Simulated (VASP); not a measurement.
# SiGe3 (P-4m2) in VASP: settings compared

The runs below take SiGe3 through single point, relaxation of cell and atoms, with r2SCAN, PBE.

Everything below comes from runs of VASP 6.6.1. Logs are shortened: lines on timing, memory, paths and dates and some standing lists are left out, and cuts for length are marked.

## Step 1: The cell of the first run

Symmetry: P-4m2, No. 115, tetragonal system. Conventional cell: a = 3.970 Å, b = 3.970 Å, c = 5.594 Å, α = 90.00°, β = 90.00°, γ = 90.00°. Si (site symmetry -4m2) has 4 Ge at 2.41 Å within 3.2 Å. Within 3.2 Å of Ge (site symmetry 2mm) lie 2 Si at 2.41 Å and 2 Ge at 2.45 Å. Within 3.2 Å of Ge (site symmetry -4m2) lie 4 Ge at 2.45 Å.

## Step 2: Single point, r2SCAN

File POSCAR:

```
SiGe3
1.0
    3.9699077038      0.0000000000      0.0000000000
    0.0000000000      3.9699077038      0.0000000000
    0.0000000000      0.0000000000      5.5939547077
Si Ge
1 3
Direct
    0.0000000000      0.0000000000      0.0000000000
    0.0000000000      0.5000000000      0.2442925744
    0.5000000000      0.5000000000      0.5000000000
    0.5000000000      0.0000000000      0.7557074256
```

File INCAR.step1:

```
PREC = Accurate
ENCUT = 520
ISMEAR = -1
SIGMA = 0.02
LREAL = False
LASPH = True
NELM = 100
NBANDS = 31
GGA = PE
ALGO = Normal
EDIFF = 1E-4
LWAVE = True
LCHARG = False
```

File INCAR.step2:

```
PREC = Accurate
ENCUT = 520
EDIFF = 1E-6
ISMEAR = -1
SIGMA = 0.02
LREAL = False
LASPH = True
NELM = 100
ALGO = Normal
ISIF = 2
LWAVE = False
LCHARG = False
METAGGA = R2SCAN
LMIXTAU = True
NBANDS = 31
ISTART = 1
```

File KPOINTS:

```
regular mesh
0
Gamma
  6 6 4
```

Potentials or basis: VASP PAW PBE potentials, release 64 (Si, Ge_d).

The run is started by

```console
> cat potpaw_PBE.64/Si/POTCAR potpaw_PBE.64/Ge_d/POTCAR > POTCAR
> cp INCAR.step1 INCAR
> mpirun -np 1 vasp_std > vasp.out
> cp INCAR.step2 INCAR
> mpirun -np 1 vasp_std > vasp.out
```

OUTCAR:

```text
PREC = Accurate
   ENCUT = 520
   EDIFF = 1E-6
   ISMEAR = -1
   LREAL = False
   LASPH = True
   NELM = 100
   ISIF = 2
   METAGGA = R2SCAN
   ISTART = 1

 ion  position               nearest neighbor table
   1  0.000  0.000  0.000-   2 2.41   4 2.41   2 2.41   4 2.41
   2  0.000  0.500  0.244-   1 2.41   1 2.41   3 2.45   3 2.45
   3  0.500  0.500  0.500-   2 2.45   4 2.45   4 2.45   2 2.45
   4  0.500  0.000  0.756-   1 2.41   1 2.41   3 2.45   3 2.45

  LATTYP: Found a simple tetragonal cell.
 ALAT       =     3.9699077038
 C/A-ratio  =     1.4090893605

  Lattice vectors:

 A1 = (   3.9699077038,   0.0000000000,   0.0000000000)
 A2 = (   0.0000000000,   3.9699077038,   0.0000000000)
 A3 = (   0.0000000000,   0.0000000000,   5.5939547077)

Analysis of symmetry for initial positions (statically):
=====================================================================
 Subroutine PRICEL returns:
 Original cell was already a primitive cell.

 Routine SETGRP: Setting up the symmetry group for a
 simple tetragonal supercell.

 Subroutine GETGRP returns: Found  8 space group operations
 (whereof  8 operations were pure point group operations)
 out of a pool of 16 trial point group operations.

The static configuration has the point symmetry D_2d.

Analysis of symmetry for dynamics (positions and initial velocities):
=====================================================================
 Subroutine PRICEL returns:
 Original cell was already a primitive cell.

 Routine SETGRP: Setting up the symmetry group for a
 simple tetragonal supercell.

 Subroutine GETGRP returns: Found  8 space group operations
 (whereof  8 operations were pure point group operations)
 out of a pool of 16 trial point group operations.

The dynamic configuration has the point symmetry D_2d.

 Subroutine INISYM returns: Found  8 space group operations
 (whereof  8 operations are pure point group operations),
 and found     1 'primitive' translations

----------------------------------------------------------------------------------------

                                     Primitive cell

  volume of cell :      88.1617

  direct lattice vectors                    reciprocal lattice vectors
[... 81 lines left out ...]
 SYSTEM =  unknown system
   PREC   = accura    normal or accurate (medium, high low for compatibility)
   ISTART =      1    job   : 0-new  1-cont  2-samecut
   ICHARG =      0    charge: 1-file 2-atom 10-const
   ISPIN  =      1    spin polarized calculation?
   LNONCOLLINEAR =      F non collinear calculations
   LSORBIT =      F    spin-orbit coupling
   LASPH  =      T    aspherical Exc in radial PAW
   ENCUT  =  520.0 eV  38.22 Ry    6.18 a.u.   7.38  7.38 10.40*2*pi/ulx,y,z
   NELM   =    100;   NELMIN=  2; NELMDL=  0     # of ELM steps
   EDIFF  = 0.1E-05   stopping-criterion for ELM
   LREAL  =      F    real-space projection
   EDIFFG = 0.1E-04   stopping-criterion for IOM
   NSW    =      0    number of steps for IOM
   IBRION =     -1    ionic relax: 0-MD 1-quasi-New 2-CG
   NFREE  =      0    steps in history (QN), initial steepest desc. (CG)
   ISIF   =      2    stress and relaxation
   ISYM   =      2    0-nonsym 1-usesym 2-fastsym
   POTIM  = 0.5000    time-step for ionic-motion
   TEBEG  =    0.0;   TEEND  =   0.0 temperature during run
   PSTRESS=    0.0 pullay stress
   NELECT =      46.0000    total number of electrons
   NUPDOWN=      -1.0000    fix difference up-down
   EMIN   =  10.00;   EMAX   =-10.00  energy-range for DOS
   EFERMI =   0.00;   METHOD = LEGACY
   ISMEAR =    -1;   SIGMA  =   0.02  broadening in eV -4-tet -1-fermi 0-gaus
   EFERMI_NEDOS =   21; number of points for ismear=-14 and -15
   IALGO  =     38    algorithm
   IMIX   =      4    mixing-type and parameters
     AMIX     =   0.40;   BMIX     =  1.00
     AMIX_MAG =   1.60;   BMIX_MAG =  1.00
  volume/ion in A,a.u.               =      22.04       148.74
  Fermi-wavevector in a.u.,A,eV,Ry     =   1.317956  2.490575 23.633422  1.737008
  Thomas-Fermi vector in A             =   2.447960
   LORBIT       =      0    0 simple, 1 ext, 2 COOP (PROOUT), +10 PAW based schemes
   METAGGA = R2SCAN    functional components
   LHFCALC =     F    Hartree Fock is set to
   AEXX    =    0.0000 exact exchange contribution
   IVDW    =     0    specifies the selected vdW correction
   LEPSILON=     F    determine dielectric tensor
   LRPA    =     F    only Hartree local field effects (RPA)
 non-spin polarized calculation
  energy-cutoff  :      520.00
  volume of cell :       88.16
 maximum number of plane-waves:      2405
 NGX is ok and might be reduce to    30
   NGX = 15   NGY = 15   NGZ = 21

 number of electron      46.0000007 magnetization

 Free energy of the ion-electron system (eV)
  ---------------------------------------------------
  ext. energy  EPLUGINS =         0.00000000
  ---------------------------------------------------
  free energy    TOTEN  =       -50.32866015 eV

  energy without entropy =      -50.32866014  energy(sigma->0) =      -50.32866015

 E-fermi :   5.2657     XC(G=0): -10.5898

 val. band max:        4.9882725712   @ k =   0.0000   0.0000   0.0000
 cond. band min:       5.5407722305   @ k =   0.5000   0.0000   0.5000
 fundamental gap:      0.5524996592
 Fermi energy:         5.2657110421

 k-point     1 :       0.0000    0.0000    0.0000
  band No.  band energies     occupation
      1     -20.3742      2.00000
      2     -20.3742      2.00000
      3     -20.3251      2.00000
      4     -20.3070      2.00000
      5     -20.2727      2.00000
      6     -20.1864      2.00000
[... 805 lines left out ...]
     30      12.6856      0.00000
     31      12.9054      0.00000

 [... further k-points ...]
[... 5 lines left out ...]
  --------------------------------------------------------------------------------------
  -------------------------------------------------------------------------------------
  Total        0.0336836      0.0336836      0.0106891      0.0000000      0.0000000      0.0000000
  in kB        0.6121379      0.6121379      0.1942550      0.0000000      0.0000000      0.0000000
  external PRESSURE =       0.4728436 kB  Pullay stress =       0.0000000 kB

 VOLUME and BASIS-vectors are now :
 -----------------------------------------------------------------------------
  energy-cutoff  :      520.00
  volume of cell :       88.16
      direct lattice vectors                 reciprocal lattice vectors
     3.969907704  0.000000000  0.000000000     0.251895025  0.000000000  0.000000000
     0.000000000  3.969907704  0.000000000     0.000000000  0.251895025  0.000000000
     0.000000000  0.000000000  5.593954708     0.000000000  0.000000000  0.178764408

 POSITION                                       TOTAL-FORCE (eV/Angst)
 -----------------------------------------------------------------------------------
      0.00000      0.00000      0.00000         0.000000      0.000000      0.000000
      0.00000      1.98495      1.36656        -0.000000      0.000000     -0.012253
      1.98495      1.98495      2.79698         0.000000     -0.000000      0.000000
      1.98495      0.00000      4.22739         0.000000      0.000000      0.012253
 -----------------------------------------------------------------------------------
    total drift:                                0.000000      0.000000     -0.000000

  FREE ENERGIE OF THE ION-ELECTRON SYSTEM (eV)
  ---------------------------------------------------
  free  energy   TOTEN  =       -50.3286601547 eV

  energy  without entropy=      -50.3286601371  energy(sigma->0) =      -50.32866015
```

OUTCAR.step1:

```text
PREC = Accurate
   ENCUT = 520
   ISMEAR = -1
   LREAL = False
   LASPH = True
   NELM = 100
[... 1044 lines left out ...]
      0.00000      1.98495      1.36656         0.000000     -0.000000     -0.072027
      1.98495      1.98495      2.79698        -0.000000      0.000000     -0.000000
      1.98495      0.00000      4.22739        -0.000000     -0.000000      0.072027
 -----------------------------------------------------------------------------------
    total drift:                                0.000000      0.000000     -0.000000

  FREE ENERGIE OF THE ION-ELECTRON SYSTEM (eV)
  ---------------------------------------------------
  free  energy   TOTEN  =       -18.8633754078 eV

  energy  without entropy=      -18.8633685848  energy(sigma->0) =      -18.86337200
```

OSZICAR.step1:

```text
N       E                     dE             d eps       ncg     rms          rms(c)
DAV:   1     0.406625926313E+03    0.40663E+03   -0.22656E+04  2157   0.369E+03
DAV:   2     0.531513350224E+02   -0.35347E+03   -0.33808E+03  1860   0.825E+02
DAV:   3    -0.153257890463E+02   -0.68477E+02   -0.67329E+02  2161   0.193E+02
DAV:   4    -0.189947373871E+02   -0.36689E+01   -0.36632E+01  2183   0.518E+01
DAV:   5    -0.190753828356E+02   -0.80645E-01   -0.80641E-01  2159   0.869E+00    0.511E+00
DAV:   6    -0.189309540674E+02    0.14443E+00   -0.76283E-02  2457   0.292E+00    0.305E+00
DAV:   7    -0.188596442187E+02    0.71310E-01   -0.13713E-01  1972   0.280E+00    0.219E-01
DAV:   8    -0.188622335918E+02   -0.25894E-02   -0.14762E-02  2193   0.135E+00    0.130E-01
DAV:   9    -0.188631923805E+02   -0.95879E-03   -0.12397E-03  2022   0.470E-01    0.575E-02
DAV:  10    -0.188633404582E+02   -0.14808E-03   -0.12798E-04  1735   0.173E-01    0.256E-02
DAV:  11    -0.188633754078E+02   -0.34950E-04   -0.54582E-05  1414   0.568E-02
   1 F= -.18863375E+02 E0= -.18863372E+02  d E =-.682303E-05
```

It took 1.9 min on 1 thread of Intel Xeon 6975P-C (Granite Rapids), shared host; peak memory 0.22 GiB.

Results:

```yaml
Free_energy: -50.3287 eV
Pressure: 0.0 GPa
Largest_force: 0.012 eV/Å
Band_gap_on_the_k_mesh: 0.55 eV, indirect (least direct gap 0.90 eV)
```

Forces on the atoms (eV/Å):
```
Si   0.000  0.000  0.000
Ge   0.000  0.000 -0.012
Ge   0.000  0.000  0.000
Ge   0.000  0.000  0.012
```

Caveat: the PAW data sets were made with another functional, which shifts forces and pressure a little. A k mesh can miss the band edges.

## Step 3: Single point, r2SCAN

POSCAR is that of step 2.

File INCAR.step1:

```
SYSTEM = SiGe3
PREC     = Accurate       ! precision mode
ENCUT    = 520            ! plane-wave cutoff, eV
ISMEAR   = 0              ! smearing method
SIGMA    = 0.01           ! smearing width, eV
LREAL    = .False.        ! projectors in reciprocal space
LASPH    = .True.         ! aspherical terms in the spheres
NELM     = 80             ! most SCF steps
NBANDS   = 31             ! bands
GGA      = PE             ! functional
ALGO     = Normal         ! electronic algorithm
EDIFF    = 1E-4           ! SCF threshold, eV
LWAVE    = .True.         ! write WAVECAR
LCHARG   = .False.        ! write CHGCAR
```

File INCAR.step2:

```
SYSTEM = SiGe3
PREC     = Accurate       ! precision mode
ENCUT    = 520            ! plane-wave cutoff, eV
EDIFF    = 1E-7           ! SCF threshold, eV
ISMEAR   = 0              ! smearing method
SIGMA    = 0.01           ! smearing width, eV
LREAL    = .False.        ! projectors in reciprocal space
LASPH    = .True.         ! aspherical terms in the spheres
NELM     = 80             ! most SCF steps
ALGO     = Normal         ! electronic algorithm
ISIF     = 2              ! what is computed and relaxed
LWAVE    = .False.        ! write WAVECAR
LCHARG   = .False.        ! write CHGCAR
METAGGA  = R2SCAN         ! meta-GGA
LMIXTAU  = .True.       
NBANDS   = 31             ! bands
ISTART   = 1
```

File KPOINTS:

```
regular mesh
0
Gamma
  6 6 6
  0 0 0
```

Potentials or basis: VASP PAW PBE potentials, release 64 (Si, Ge_d).

The run is started by

```console
> cat potpaw_PBE.64/Si/POTCAR potpaw_PBE.64/Ge_d/POTCAR > POTCAR
> cp INCAR.step1 INCAR
> mpirun -np 1 vasp_std > vasp.out
> cp INCAR.step2 INCAR
> mpirun -np 1 vasp_std > vasp.out
```

It took 3.1 min on 1 thread of Intel Xeon 6975P-C (Granite Rapids), shared host; peak memory 0.24 GiB.

The run converged. Its results:

```
Free energy            : -50.3295 eV
Pressure               : 0.0 GPa
Largest force          : 0.011 eV/Å
Band gap on the k mesh : 0.55 eV, indirect (least direct gap 0.90 eV)
```

Forces on the atoms (eV/Å):
```
Si   0.000  0.000  0.000
Ge   0.000  0.000 -0.011
Ge   0.000  0.000  0.000
Ge   0.000  0.000  0.011
```

Levels at points of the mesh, in eV from the valence-band top:
```csv
k point,band 21,band 22,band 23,band 24,band 25,band 26
"(0.00, 0.00, 0.00)",-0.03,0.00,0.00,0.90,0.94,1.32
"(0.50, 0.00, 0.00)",-3.91,-1.72,-1.41,2.21,2.53,4.96
"(0.50, 0.50, 0.00)",-3.16,-3.16,-3.08,0.72,0.92,0.92
"(0.00, 0.00, 0.50)",-2.26,-1.97,-1.97,1.02,1.42,3.17
"(0.50, 0.00, 0.50)",-1.44,-1.39,-1.27,0.55,1.04,3.67
"(0.50, 0.50, 0.50)",-4.03,-4.01,-4.01,4.67,4.67,4.84
```

Caveat: the PAW data sets were made with another functional, which shifts forces and pressure a little. A k mesh can miss the band edges.

## Step 4: Relaxation of cell and atoms, PBE

This run uses another cell than the first one, of 20.11 Å³/atom, 0.912 times its volume.

File INCAR:

```
SYSTEM = SiGe3
ALGO = Normal
EDIFF = 1E-7
EDIFFG = -0.005
ENCUT = 600
GGA = PE
IBRION = 2
ISIF = 3
ISMEAR = -1
LASPH = .TRUE.
LCHARG = .FALSE.
LREAL = .FALSE.
LWAVE = .FALSE.
NELM = 100
NSW = 80
PREC = Accurate
SIGMA = 0.02
```

File KPOINTS:

```
k-points
0
G
  6 6 4
  0 0 0
```

File POSCAR:

```
SiGe3
1.0
    3.8456988962      0.0000000000      0.0000000000
    0.0000000000      3.8456988962      0.0000000000
    0.0000000000      0.0000000000      5.4386395358
Si Ge
1 3
Direct
    0.0000000000      0.0000000000      0.0000000000
    0.0000000000      0.5000000000      0.2500000000
    0.5000000000      0.5000000000      0.5000000000
    0.5000000000      0.0000000000      0.7500000000
```

The run is started by

```console
> cat potpaw_PBE.64/Si/POTCAR potpaw_PBE.64/Ge_d/POTCAR > POTCAR
> mpirun -np 1 vasp_std > vasp.out
```

Wall time 3.7 min (1 thread of Intel Xeon 6975P-C (Granite Rapids), shared host); peak memory 0.25 GiB.

The run converged. Its results:

```yaml
Free_energy: -18.8883 eV
Relaxed_volume: 22.83 Å³/atom
Relaxed_cell: a = 4.017 Å, b = 4.017 Å, c = 5.658 Å, α = 90.00°, β = 90.00°, γ = 90.00°
Space_group_after_relaxing_to_0.05_Å: P-4m2 (No. 115)
Energy_gained_by_relaxing: 92.6 meV/atom
Ionic_steps: 9
Pressure_after_relaxing: 0.0 GPa
Band_gap_on_the_k_mesh: 0.18 eV, indirect (least direct gap 0.43 eV)
```

The path:
| step | energy change (eV) | largest force (eV/Å) | pressure (GPa) | volume (Å³) |
| --- | --- | --- | --- | --- |
| 1 | 0.0000 | 0.6578 | 11.54 | 80.43 |
| 2 | -0.2724 | 0.0507 | -3.99 | 98.51 |
| 3 | -0.3669 | 0.2133 | -0.15 | 91.56 |
| 4 | -0.3668 | 0.2199 | 0.02 | 91.33 |
| 5 | -0.3698 | 0.0866 | 0.08 | 91.20 |
| 6 | -0.3703 | 0.0044 | 0.15 | 91.12 |
| 7 | -0.3704 | 0.0017 | -0.07 | 91.41 |
| 8 | -0.3704 | 0.0007 | -0.03 | 91.35 |
| 9 | -0.3704 | 0.0010 | 0.00 | 91.32 |

Final structure:
```
CELL_PARAMETERS angstrom
4.01729 0.00000 0.00000
0.00000 4.01729 0.00000
0.00000 0.00000 5.65847
ATOMIC_POSITIONS crystal
Si 0.00000 0.00000 0.00000
Ge 0.00000 0.50000 0.24347
Ge 0.50000 0.50000 0.50000
Ge 0.50000 0.00000 0.75653
```

Levels at points of the mesh, in eV from the valence-band top:
```
           k point  band 19  band 20  band 21  band 22  band 23  band 24  band 25  band 26  band 27
(0.00, 0.00, 0.00)    -2.93    -2.93    -0.03     0.00     0.00     0.43     0.73     0.90     2.53
(0.50, 0.00, 0.00)    -5.94    -3.71    -3.61    -1.60    -1.26     1.87     2.19     4.57     4.75
(0.50, 0.50, 0.00)    -7.96    -2.98    -2.89    -2.89    -2.81     0.55     0.75     0.75     1.24
(0.00, 0.00, 0.50)    -4.09    -2.10    -2.10    -1.78    -1.78     0.84     1.24     2.77     2.92
(0.50, 0.00, 0.50)    -7.05    -1.52    -1.31    -1.27    -1.14     0.18     0.62     3.41     3.55
(0.50, 0.50, 0.50)    -7.85    -3.76    -3.72    -3.70    -3.70     4.20     4.20     4.39     4.49
```

## Step 5: The runs side by side

| task | level | cell | k mesh | cutoff (eV) | smearing | gap on the mesh (eV) | pressure (GPa) | largest force (eV/Å) |
| --- | --- | --- | --- | --- | --- | --- | --- | --- |
| single point | r2SCAN | a = 3.970, b = 3.970, c = 5.594 Å, 4 atoms | 6 × 6 × 4 | 520 | fermi-dirac 0.02 eV | 0.55 | 0.0 | 0.01 |
| single point | r2SCAN | a = 3.970, b = 3.970, c = 5.594 Å, 4 atoms | 6 × 6 × 6 | 520 | gaussian 0.01 eV | 0.55 | 0.0 | 0.01 |
| relaxation of cell and atoms | PBE | relaxed from a = 3.846, b = 3.846, c = 5.439 Å, 4 atoms | 6 × 6 × 4 | 600 | fermi-dirac 0.02 eV | 0.18 | 0.0 | - |

Alike in all rows: potentials or basis VASP PAW PBE potentials, release 64 (Si, Ge_d); no spin polarisation.

Caveats: the PAW data sets were made with another functional, which shifts forces and pressure a little (some runs).

Total energies depend on the potentials used, so only differences within one code and one set of settings carry meaning.
